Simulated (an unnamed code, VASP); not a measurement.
One calculation of Sb, two programs

```xyz
2
Lattice="4.1052 0.0000 0.0000 -2.0526 3.5552 0.0000 0.0000 0.0000 26.8552" Properties=species:S:1:pos:R:3 pbc="T T T"
Sb    0.0000    2.3701    8.4589
Sb    2.0526    1.1851   10.0688
```

Alike in both runs: task single point; functional r2SCAN0; k mesh 6 × 6 × 1; no spin polarisation.

|  | VASP | unnamed code |
| --- | --- | --- |
| version | VASP 6.6.1 | unnamed code |
| potentials or method | VASP PAW PBE potentials, release 64 (Sb) | plane waves, PAW |
| plane-wave cutoff (eV) | 520 | 500 |
| occupations | gaussian, width 0.01 eV | fixed |
| valence electrons in the cell | 10 | 30 |

```tsv
	VASP	unnamed code	unnamed code less VASP
gap on the k mesh at the Fermi level (eV)	2.70	2.62	-0.078
rms of the force components (eV/Å)	0.231	0.162	-0.0687
```

VASP's potentials were made for PBE, not for r2SCAN0. Atom by atom the forces differ by 0.069 eV/Å (rms over components). VASP's potentials hold 10 valence electrons a cell and the unnamed code's 30, so a difference there can come from the potentials and not from the codes. The unnamed code's warnings: stress exchange threshold loose, stress scf threshold loose.

Spin-orbit coupling is off throughout.

Time and hardware:

- unnamed code: 36 s of wall time on 1 NVIDIA H100 GPU, with 2 threads of an AMD EPYC 7R13 (Zen 3).

Each run was timed once on a shared host, so it is rough. A run may also have computed things that aren't shown. The unnamed code was a development build.
